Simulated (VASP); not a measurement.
# SiNi (P2_13) in VASP: settings compared

The runs below take SiNi through relaxation of cell and atoms, with PBEsol, LDA.

All numbers are computed with VASP 6.6.1; they aren't measurements. Logs are shortened: lines on timing, memory, paths and dates and some standing lists are left out, and cuts for length are marked.

## (1) The cell of the first run

Symmetry: P2_13, No. 198, cubic system. The conventional cell has a = 4.497 Å, b = 4.497 Å, c = 4.497 Å, α = 90.00°, β = 90.00°, γ = 90.00°. Si (site symmetry 3) has 7 Ni at 2.23 to 2.47 Å and 6 Si at 2.76 Å within 3.0 Å. Within 3.0 Å of Ni (site symmetry 3) lie 7 Si at 2.23 to 2.47 Å and 6 Ni at 2.77 Å.

## (2) Relaxation of cell and atoms, PBEsol, collinear spin, ferromagnetic start

INCAR

```
SYSTEM = SiNi
PREC = Accurate
ENCUT = 600
EDIFF = 1E-7
ISMEAR = -1
SIGMA = 0.05
LREAL = .FALSE.
LASPH = .TRUE.
NELM = 200
ALGO = Normal
ISIF = 3
LWAVE = .FALSE.
LCHARG = .FALSE.
ISPIN = 2
MAGMOM = 0 0 0 0 1.5 1.5 1.5 1.5
LORBIT = 11
LMAXMIX = 4
GGA = PS
IBRION = 2
NSW = 80
EDIFFG = -0.05
GGA_COMPAT = .FALSE.
NELMIN = 4
```

KPOINTS

```
Automatic mesh
0
G
  4 4 4
  0 0 0
```

POSCAR

```
SiNi
1.0
    4.4967800000      0.0000000000      0.0000000000
    0.0000000000      4.4967800000      0.0000000000
    0.0000000000      0.0000000000      4.4967800000
Si Ni
4 4
Direct
    0.8601000000      0.8601000000      0.8601000000
    0.6399000000      0.1399000000      0.3601000000
    0.3601000000      0.6399000000      0.1399000000
    0.1399000000      0.3601000000      0.6399000000
    0.1470000000      0.1470000000      0.1470000000
    0.3530000000      0.8530000000      0.6470000000
    0.6470000000      0.3530000000      0.8530000000
    0.8530000000      0.6470000000      0.3530000000
```

Potentials or basis: VASP PAW PBE potentials, release 64 (Si, Ni).

The run is started by

```console
$ cat potpaw_PBE.64/Si/POTCAR potpaw_PBE.64/Ni/POTCAR > POTCAR
$ mpirun -np 1 vasp_std > vasp.out
```

OUTCAR:

```text
SYSTEM = SiNi
   PREC = Accurate
   ENCUT = 600
   EDIFF = 1E-7
   ISMEAR = -1
   LREAL = .FALSE.
   LASPH = .TRUE.
   NELM = 200
   ISIF = 3
   ISPIN = 2
   LORBIT = 11
   GGA = PS
   IBRION = 2
   NSW = 80
   EDIFFG = -0.05
   NELMIN = 4

 ion  position               nearest neighbor table
   1  0.860  0.860  0.860-   5 2.23   6 2.41   7 2.41   8 2.41   8 2.47   7 2.47   6 2.47   2 2.76
                             3 2.76   4 2.76   4 2.76   3 2.76   2 2.76
   2  0.640  0.140  0.360-   6 2.23   5 2.41   7 2.41   8 2.41   5 2.47   8 2.47   7 2.47   4 2.76
                             1 2.76   1 2.76   3 2.76   3 2.76   4 2.76
   3  0.360  0.640  0.140-   7 2.23   6 2.41   5 2.41   8 2.41   5 2.47   6 2.47   8 2.47   4 2.76
                             1 2.76   4 2.76   2 2.76   1 2.76   2 2.76
   4  0.140  0.360  0.640-   8 2.23   6 2.41   7 2.41   5 2.41   7 2.47   5 2.47   6 2.47   3 2.76
                             1 2.76   3 2.76   1 2.76   2 2.76   2 2.76
   5  0.147  0.147  0.147-   1 2.23   2 2.41   3 2.41   4 2.41   4 2.47   3 2.47   2 2.47   6 2.77
                             6 2.77   7 2.77   8 2.77   8 2.77   7 2.77
   6  0.353  0.853  0.647-   2 2.23   1 2.41   3 2.41   4 2.41   1 2.47   4 2.47   3 2.47   7 2.77
                             8 2.77   5 2.77   5 2.77   7 2.77   8 2.77
   7  0.647  0.353  0.853-   3 2.23   2 2.41   1 2.41   4 2.41   1 2.47   2 2.47   4 2.47   6 2.77
                             8 2.77   8 2.77   6 2.77   5 2.77   5 2.77
   8  0.853  0.647  0.353-   4 2.23   2 2.41   3 2.41   1 2.41   3 2.47   1 2.47   2 2.47   6 2.77
                             7 2.77   7 2.77   5 2.77   5 2.77   6 2.77

  LATTYP: Found a simple cubic cell.
 ALAT       =     4.4967800000

  Lattice vectors:

 A1 = (   4.4967800000,   0.0000000000,   0.0000000000)
 A2 = (   0.0000000000,   4.4967800000,   0.0000000000)
 A3 = (   0.0000000000,   0.0000000000,   4.4967800000)

Analysis of symmetry for initial positions (statically):
=====================================================================
 Subroutine PRICEL returns:
 Original cell was already a primitive cell.

 Routine SETGRP: Setting up the symmetry group for a
 simple cubic supercell.

 Subroutine GETGRP returns: Found 12 space group operations
 (whereof  3 operations were pure point group operations)
 out of a pool of 48 trial point group operations.

The static configuration has the point symmetry C_3 .
 The point group associated with its full space group is T   .

Analysis of symmetry for dynamics (positions and initial velocities):
=====================================================================
 Subroutine PRICEL returns:
 Original cell was already a primitive cell.

 Routine SETGRP: Setting up the symmetry group for a
 simple cubic supercell.

 Subroutine GETGRP returns: Found 12 space group operations
 (whereof  3 operations were pure point group operations)
 out of a pool of 48 trial point group operations.

The dynamic configuration has the point symmetry C_3 .
 The point group associated with its full space group is T   .

Analysis of structural, dynamic, and magnetic symmetry:
=====================================================================
 Subroutine PRICEL returns:
 Original cell was already a primitive cell.

 Routine SETGRP: Setting up the symmetry group for a
 simple cubic supercell.

 Subroutine GETGRP returns: Found 12 space group operations
 (whereof  3 operations were pure point group operations)
 out of a pool of 48 trial point group operations.

The overall configuration has the point symmetry C_3 .
 The point group associated with its full space group is T   .

 Subroutine INISYM returns: Found 12 space group operations
 (whereof  3 operations are pure point group operations),
 and found     1 'primitive' translations

----------------------------------------------------------------------------------------

                                     Primitive cell

  volume of cell :      90.9295

  direct lattice vectors                    reciprocal lattice vectors
     4.496780000  0.000000000  0.000000000     0.222381348  0.000000000  0.000000000
     0.000000000  4.496780000  0.000000000     0.000000000  0.222381348  0.000000000
     0.000000000  0.000000000  4.496780000     0.000000000  0.000000000  0.222381348

  length of vectors
     4.496780000  4.496780000  4.496780000     0.222381348  0.222381348  0.222381348

  position of ions in fractional coordinates (direct lattice)
     0.860100000  0.860100000  0.860100000
     0.639900000  0.139900000  0.360100000
     0.360100000  0.639900000  0.139900000
[... 47 lines left out ...]
  0.500000  0.000000  0.000000      3.000000
  0.250000  0.250000  0.000000     12.000000
  0.500000  0.250000  0.000000      6.000000
 -0.250000  0.500000  0.000000      6.000000
  0.500000  0.500000  0.000000      3.000000
  0.250000  0.250000  0.250000      8.000000
  0.500000  0.250000  0.250000     12.000000
  0.500000  0.500000  0.250000      6.000000
  0.500000  0.500000  0.500000      1.000000
   k-points           NKPTS =     11   k-points in BZ     NKDIM =     11   number of bands    NBANDS=     36
   number of dos      NEDOS =    301   number of ions     NIONS =      8
   total plane-waves  NPLWV =  46656
   dimension x,y,z NGX =    36 NGY =   36 NGZ =   36
   dimension x,y,z NGXF=    72 NGYF=   72 NGZF=   72
   ions per type =               4   4
   NGX,Y,Z   is equivalent  to a cutoff of  13.31, 13.31, 13.31 a.u.
   NGXF,Y,Z  is equivalent  to a cutoff of  26.62, 26.62, 26.62 a.u.
 SYSTEM =  SiNi
   PREC   = accura    normal or accurate (medium, high low for compatibility)
   ISTART =      0    job   : 0-new  1-cont  2-samecut
   ICHARG =      2    charge: 1-file 2-atom 10-const
   ISPIN  =      2    spin polarized calculation?
   LNONCOLLINEAR =      F non collinear calculations
   LSORBIT =      F    spin-orbit coupling
   LASPH  =      T    aspherical Exc in radial PAW
   ENCUT  =  600.0 eV  44.10 Ry    6.64 a.u.   8.98  8.98  8.98*2*pi/ulx,y,z
   NELM   =    200;   NELMIN=  4; NELMDL= -5     # of ELM steps
   EDIFF  = 0.1E-06   stopping-criterion for ELM
   LREAL  =      F    real-space projection
   EDIFFG = -.5E-01   stopping-criterion for IOM
   NSW    =     80    number of steps for IOM
   IBRION =      2    ionic relax: 0-MD 1-quasi-New 2-CG
   NFREE  =      1    steps in history (QN), initial steepest desc. (CG)
   ISIF   =      3    stress and relaxation
   ISYM   =      2    0-nonsym 1-usesym 2-fastsym
   POTIM  = 0.5000    time-step for ionic-motion
   TEBEG  =    0.0;   TEEND  =   0.0 temperature during run
   PSTRESS=    0.0 pullay stress
   NELECT =      56.0000    total number of electrons
   NUPDOWN=      -1.0000    fix difference up-down
   EMIN   =  10.00;   EMAX   =-10.00  energy-range for DOS
   EFERMI =   0.00;   METHOD = LEGACY
   ISMEAR =    -1;   SIGMA  =   0.05  broadening in eV -4-tet -1-fermi 0-gaus
   EFERMI_NEDOS =   21; number of points for ismear=-14 and -15
   IALGO  =     38    algorithm
   IMIX   =      4    mixing-type and parameters
     AMIX     =   0.40;   BMIX     =  1.00
     AMIX_MAG =   1.60;   BMIX_MAG =  1.00
  volume/ion in A,a.u.               =      11.37        76.70
  Fermi-wavevector in a.u.,A,eV,Ry     =   1.392844  2.632094 26.395505  1.940015
  Thomas-Fermi vector in A             =   2.516548
   LORBIT       =     11    0 simple, 1 ext, 2 COOP (PROOUT), +10 PAW based schemes
   GGA     = PS    functional components
   LHFCALC =     F    Hartree Fock is set to
   AEXX    =    0.0000 exact exchange contribution
   IVDW    =     0    specifies the selected vdW correction
   LEPSILON=     F    determine dielectric tensor
   LRPA    =     F    only Hartree local field effects (RPA)
 conjugate gradient relaxation of ions
 spin polarized calculation
  energy-cutoff  :      600.00
  volume of cell :       90.93
 maximum number of plane-waves:      3060
   NGX = 17   NGY = 17   NGZ = 17

--------------------------------------- Ionic step        1  -------------------------------------------

 number of electron      56.0000062 magnetization       0.0013678

 number of electron      56.0000062 magnetization      -0.0000101

 Free energy of the ion-electron system (eV)
  ---------------------------------------------------
  ext. energy  EPLUGINS =         0.00000000
  ---------------------------------------------------
  free energy    TOTEN  =       -51.27729358 eV

  energy without entropy =      -51.23804108  energy(sigma->0) =      -51.25766733

------------------------ aborting loop because EDIFF is reached ----------------------------------------

  FORCE on cell =-STRESS in cart. coord.  units (eV):
  Direction    XX          YY          ZZ          XY          YZ          ZX
  --------------------------------------------------------------------------------------
  -------------------------------------------------------------------------------------
  Total       -1.2913936     -1.2913936     -1.2913936      0.0000000      0.0000000      0.0000000
  in kB      -22.7543422    -22.7543422    -22.7543422      0.0000000      0.0000000      0.0000000
  external PRESSURE =     -22.7543422 kB  Pullay stress =       0.0000000 kB
[... 251 lines left out ...]
 number of electron      55.9999981 magnetization      -0.0000002

 number of electron      55.9999981 magnetization       0.0000002

 Free energy of the ion-electron system (eV)
  ---------------------------------------------------
  ext. energy  EPLUGINS =         0.00000000
  ---------------------------------------------------
  free energy    TOTEN  =       -51.54677142 eV

  energy without entropy =      -51.51163449  energy(sigma->0) =      -51.52920295

 E-fermi :  12.2584     XC(G=0): -12.7885

 val. band max:       12.2470182944   @ k =   0.2500   0.0000   0.0000
 cond. band min:      12.2742678989   @ k =   0.2500   0.0000   0.0000
 fundamental gap:      0.0272496045
 Fermi energy:        12.2584187943

 spin component 1

 k-point     1 :       0.0000    0.0000    0.0000
  band No.  band energies     occupation
      1      -2.2308      1.00000
      2       3.2632      1.00000
      3       3.2632      1.00000
      4       3.2632      1.00000
      5       5.7569      1.00000
      6       5.7569      1.00000
[... 418 lines left out ...]
     35      16.7887      0.00000
     36      16.7887      0.00000
 Fermi energy:        12.2584187943

 spin component 2

 k-point     1 :       0.0000    0.0000    0.0000
  band No.  band energies     occupation
      1      -2.2308      1.00000
      2       3.2632      1.00000
      3       3.2632      1.00000
      4       3.2632      1.00000
      5       5.7569      1.00000
      6       5.7569      1.00000
[... 453 lines left out ...]
  FREE ENERGIE OF THE ION-ELECTRON SYSTEM (eV)
  ---------------------------------------------------
  free  energy   TOTEN  =       -51.5467714166 eV

  energy  without entropy=      -51.5116344876  energy(sigma->0) =      -51.52920295

 reached required accuracy - stopping structural energy minimisation

 total charge

# of ion       s       p       d       tot
------------------------------------------
    1        0.736   0.859   0.000   1.595
    2        0.736   0.859   0.000   1.595
    3        0.736   0.859   0.000   1.595
    4        0.736   0.859   0.000   1.595
    5        0.469   0.633   8.512   9.614
    6        0.469   0.633   8.512   9.614
    7        0.469   0.633   8.512   9.614
    8        0.469   0.633   8.512   9.614
--------------------------------------------------
tot          4.820   5.967  34.048  44.835

 magnetization (x)

# of ion       s       p       d       tot
------------------------------------------
    1       -0.000  -0.000   0.000  -0.000
    2       -0.000  -0.000   0.000  -0.000
    3       -0.000  -0.000   0.000  -0.000
    4       -0.000  -0.000   0.000  -0.000
    5       -0.000  -0.000   0.000   0.000
    6       -0.000  -0.000   0.000   0.000
    7       -0.000  -0.000   0.000   0.000
    8       -0.000  -0.000   0.000   0.000
--------------------------------------------------
tot         -0.000  -0.000   0.000   0.000
```

Wall time 15 min (1 thread of Oxide Virtual Turin-like, shared host); peak memory 0.25 GiB.

Results:

| Property | Result |
| --- | --- |
| Free energy | -51.5468 eV |
| Relaxed volume | 11.16 Å³/atom |
| Relaxed cell | a = 4.469 Å, b = 4.469 Å, c = 4.469 Å, α = 90.00°, β = 90.00°, γ = 90.00° |
| Space group after relaxing (to 0.1 Å) | P2_13 (No. 198) |
| Energy gained by relaxing | 33.7 meV/atom |
| Ionic steps | 7 |
| Pressure after relaxing | 0.1 GPa |
| Largest force after relaxing | 0.042 eV/Å |
| Band gap on the k mesh | zero (filled and empty bands overlap) |
| Net moment | 0.00 μB per cell |
| Valence electrons inside the program's atomic spheres | Si 1.59; Ni 9.61 |

Forces on the atoms (eV/Å):
```
Si  -0.008 -0.008 -0.008
Si   0.008  0.008 -0.008
Si  -0.008  0.008  0.008
Si   0.008 -0.008  0.008
Ni  -0.024 -0.024 -0.024
Ni   0.024  0.024 -0.024
Ni  -0.024  0.024  0.024
Ni   0.024 -0.024  0.024
```

The path:
| step | energy change (eV) | largest force (eV/Å) | pressure (GPa) | volume (Å³) |
| --- | --- | --- | --- | --- |
| 1 | 0.0000 | 1.1680 | -2.28 | 90.93 |
| 2 | -0.2145 | 0.5491 | 1.22 | 88.82 |
| 3 | -0.2442 | 0.1930 | 3.71 | 87.67 |
| 4 | -0.2544 | 0.0935 | -2.81 | 90.64 |
| 5 | -0.2689 | 0.0568 | -0.12 | 89.33 |
| 6 | -0.2688 | 0.0563 | -0.02 | 89.29 |
| 7 | -0.2695 | 0.0419 | 0.06 | 89.27 |

Final structure:
```xyz
8
Lattice="4.4693 0.0000 0.0000 0.0000 4.4693 0.0000 0.0000 0.0000 4.4693" Properties=species:S:1:pos:R:3 pbc="T T T"
Si    3.7840    3.7840    3.7840
Si    2.9199    0.6853    1.5494
Si    1.5494    2.9199    0.6853
Si    0.6853    1.5494    2.9199
Ni    0.6715    0.6715    0.6715
Ni    1.5632    3.7978    2.9061
Ni    2.9061    1.5632    3.7978
Ni    3.7978    2.9061    1.5632
```

Levels at points of the mesh, in eV from the Fermi level:
Spin up:
| k point | band 25 | band 26 | band 27 | band 28 | band 29 | band 30 | band 31 | band 32 |
| --- | --- | --- | --- | --- | --- | --- | --- | --- |
| (0.00, 0.00, 0.00) | -1.74 | -1.74 | -1.74 | 0.97 | 0.97 | 0.97 | 1.32 | 1.32 |
| (0.50, 0.00, 0.00) | -2.12 | -2.12 | -0.71 | -0.71 | -0.26 | -0.26 | 2.73 | 2.73 |
| (0.50, 0.50, 0.00) | -1.65 | -1.65 | -1.07 | -1.07 | 0.30 | 0.30 | 0.81 | 0.81 |
| (0.50, 0.50, 0.50) | -1.90 | -1.90 | -1.90 | -1.90 | 4.23 | 4.23 | 4.23 | 4.23 |
Spin down:
```tsv
k point	band 26	band 27	band 28	band 29	band 30	band 31
(0.00, 0.00, 0.00)	-1.74	-1.74	0.97	0.97	0.97	1.32
(0.50, 0.00, 0.00)	-2.12	-0.71	-0.71	-0.26	-0.26	2.73
(0.50, 0.50, 0.00)	-1.65	-1.07	-1.07	0.30	0.30	0.81
(0.50, 0.50, 0.50)	-1.90	-1.90	-1.90	4.23	4.23	4.23
```

Caveat: the moments typed at the start vanished in this run; the PAW data sets were made with another functional, which shifts forces and pressure a little; the relaxation stopped at a loose force limit of 0.05 eV/Å, so its end isn't a converged minimum.

## (3) Relaxation of cell and atoms, LDA, collinear spin, ferromagnetic start

INCAR

```
PREC = Accurate
ENCUT = 600
EDIFF = 1E-7
ISMEAR = -1
SIGMA = 0.05
LREAL = F
LASPH = T
NELM = 200
ALGO = Normal
ISIF = 3
LWAVE = F
LCHARG = F
ISPIN = 2
MAGMOM = 0 0 0 0 1.5 1.5 1.5 1.5
LORBIT = 11
LMAXMIX = 4
IBRION = 2
NSW = 80
EDIFFG = -0.05
GGA_COMPAT = F
NELMIN = 4
```

KPOINTS

```
Automatic mesh
0
Gamma
  4 4 4
```

POSCAR is that of step 2.

Potentials or basis: VASP PAW LDA potentials, release 64 (Si, Ni).

The run is started by

```console
$ cat potpaw_LDA.64/Si/POTCAR potpaw_LDA.64/Ni/POTCAR > POTCAR
$ mpirun -np 1 vasp_std > vasp.out
```

It took 7.2 min on 1 thread of Oxide Virtual Turin-like, shared host; peak memory 0.19 GiB.

Results (log left out):

```
Free energy                                           : -54.2332 eV
Relaxed volume                                        : 10.86 Å³/atom
Relaxed cell                                          : a = 4.429 Å, b = 4.429 Å, c = 4.429 Å, α = 90.00°, β = 90.00°, γ = 90.00°
Space group after relaxing (to 0.1 Å)                 : P2_13 (No. 198)
Energy gained by relaxing                             : 42.8 meV/atom
Ionic steps                                           : 6
Pressure after relaxing                               : 0.5 GPa
Largest force after relaxing                          : 0.049 eV/Å
Band gap on the k mesh                                : zero (filled and empty bands overlap)
Net moment                                            : 0.00 μB per cell
Valence electrons inside the program's atomic spheres : Si 1.63; Ni 9.69
```

Forces on the atoms (eV/Å):
```
Si  -0.006 -0.006 -0.006
Si   0.006  0.006 -0.006
Si  -0.006  0.006  0.006
Si   0.006 -0.006  0.006
Ni  -0.028 -0.028 -0.028
Ni   0.028  0.028 -0.028
Ni  -0.028  0.028  0.028
Ni   0.028 -0.028  0.028
```

Step by step:
| step | energy change (eV) | largest force (eV/Å) | pressure (GPa) | volume (Å³) |
| --- | --- | --- | --- | --- |
| 1 | 0.0000 | 1.1026 | -6.98 | 90.93 |
| 2 | -0.2256 | 0.6482 | 6.88 | 84.56 |
| 3 | -0.2349 | 0.7380 | 4.27 | 85.56 |
| 4 | -0.3413 | 0.0813 | 0.79 | 86.76 |
| 5 | -0.3428 | 0.0515 | 0.36 | 86.93 |
| 6 | -0.3428 | 0.0493 | 0.46 | 86.91 |

Final structure:
```
Si Ni
1.0
     4.42947    0.00000    0.00000
     0.00000    4.42947    0.00000
     0.00000    0.00000    4.42947
Si Ni
4 4
Cartesian
  3.7496 3.7496 3.7496
  2.8946 0.6799 1.5349
  1.5349 2.8946 0.6799
  0.6799 1.5349 2.8946
  0.6667 0.6667 0.6667
  1.5481 3.7628 2.8814
  2.8814 1.5481 3.7628
  3.7628 2.8814 1.5481
```

Levels at points of the mesh, in eV from the Fermi level:
Spin up:
```tsv
k point	band 25	band 26	band 27	band 28	band 29	band 30	band 31	band 32
(0.00, 0.00, 0.00)	-1.82	-1.82	-1.82	1.01	1.01	1.01	1.33	1.33
(0.50, 0.00, 0.00)	-2.22	-2.22	-0.75	-0.75	-0.26	-0.26	2.78	2.78
(0.50, 0.50, 0.00)	-1.72	-1.72	-1.11	-1.11	0.31	0.31	0.83	0.83
(0.50, 0.50, 0.50)	-2.00	-2.00	-2.00	-2.00	4.31	4.31	4.31	4.31
```
Spin down:
```
           k point  band 24  band 25  band 26  band 27  band 28  band 29  band 30  band 31  band 32  band 33
(0.00, 0.00, 0.00)    -2.53    -1.82    -1.82    -1.82     1.01     1.01     1.01     1.33     1.33     2.01
(0.50, 0.00, 0.00)    -2.38    -2.22    -2.22    -0.75    -0.75    -0.26    -0.26     2.78     2.78     2.89
(0.50, 0.50, 0.00)    -2.69    -1.72    -1.72    -1.11    -1.11     0.31     0.31     0.83     0.83     3.92
(0.50, 0.50, 0.50)    -2.94    -2.00    -2.00    -2.00    -2.00     4.31     4.31     4.31     4.31     4.59
```

Caveat: the moments typed at the start vanished in this run; the relaxation stopped at a loose force limit of 0.05 eV/Å, so its end isn't a converged minimum. LDA usually gives volumes a few per cent too small.

The gap in the log of VASP goes by the Fermi energy; the results here count the filled bands.